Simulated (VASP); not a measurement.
Input of a VASP 6.6.1 run:

File INCAR:

```
SYSTEM = La3NO2
PREC = Accurate
ENCUT = 600
EDIFF = 1E-6
ISMEAR = 0
SIGMA = 0.2
LREAL = .False.
LASPH = .True.
NELM = 200
ALGO = Normal
ISIF = 2
LWAVE = .False.
LCHARG = .False.
GGA = PE
NBANDS = 34
GGA_COMPAT = .False.
LMAXMIX = 6
```

KPOINTS

```
regular mesh
0
Gamma
  5 5 2
  0 0 0
```

Contents of POSCAR:

```
La3NO2
1.0
    3.1532460911      0.0000000000      0.0000000000
    0.0000000000      3.1532460911      0.0000000000
    0.0000000000      0.0000000000      9.5054807615
La N O
3 1 2
Direct
    0.5000000000      0.5000000000      0.1595847024
    0.5000000000      0.5000000000      0.5000000000
    0.5000000000      0.5000000000      0.8404152976
    0.0000000000      0.0000000000      0.0000000000
    0.0000000000      0.0000000000      0.3413227893
    0.0000000000      0.0000000000      0.6586772107
```

Potentials or basis: VASP PAW PBE potentials, release 64 (La, N, O).

Launch:

```bash
$ cat potpaw_PBE.64/La/POTCAR potpaw_PBE.64/N/POTCAR potpaw_PBE.64/O/POTCAR > POTCAR
$ mpirun -np 1 vasp_std > vasp.out
```

Question: Estimate the band gap on the k mesh.

Answer: Zero (bands 25 and 26 overlap by 3.06 eV).

Question: Predict the largest force.

Answer: 0.075 eV/Å.

Question: What does it give for the pressure?

Answer: -0.5 GPa.

Forces on the atoms (eV/Å):
```
La   0.000  0.000 -0.075
La   0.000  0.000  0.000
La   0.000  0.000  0.075
N    0.000  0.000  0.000
O    0.000  0.000  0.014
O    0.000  0.000 -0.014
```

Caveat: the k points lie up to 0.40 Å⁻¹ apart, too coarse for converged energies and pressures of a metal; spin-orbit coupling is left out, which moves the levels of the heavy elements.

Time and hardware: the PBE single point behind this (6 atoms in its input) needed 52 s of wall time on one MPI rank of Intel Xeon 8481C. The host was shared with other jobs, which can slow a run.
